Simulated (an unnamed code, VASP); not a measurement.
One calculation of K2S, two programs

```
K S
1.0
     0.00000    3.70694    3.70694
     3.70694    0.00000    3.70694
     3.70694    3.70694    0.00000
K S
2 1
Cartesian
  1.8535 1.8535 1.8535
  5.5604 5.5604 5.5604
  0.0000 0.0000 0.0000
```

Alike in both runs: functional HSE06; k mesh 4 × 4 × 4; no spin polarisation.

|  | VASP | unnamed code |
| --- | --- | --- |
| version | VASP 6.6.1 | unnamed code |
| potentials or method | VASP PAW PBE potentials, release 64 (K_sv, S) | unnamed-code PAW |
| plane-wave cutoff (eV) | 400 | 420 |
| occupations | gaussian, width 0.01 eV | fixed |
| valence electrons in the cell | 24 | 24 |
| task | single point | band structure |

|  | VASP | unnamed code | unnamed code less VASP |
| --- | --- | --- | --- |
| gap on the k mesh at the Fermi level (eV) | 3.30 | 3.30 | +0.004 |
| least direct gap on the mesh (eV) | 3.48 | 3.48 | +0.009 |
| pressure (GPa) | 0.1 | 0.1 | -0.06 |

Time and hardware:

- unnamed code: 27 s of wall time on 1 NVIDIA H100 GPU, with 2 threads of an AMD EPYC 7R13 (Zen 3).

Each time is that of a single run on a host shared with other jobs, which can slow it. A time includes anything else that the run computed. The unnamed code was a development build.
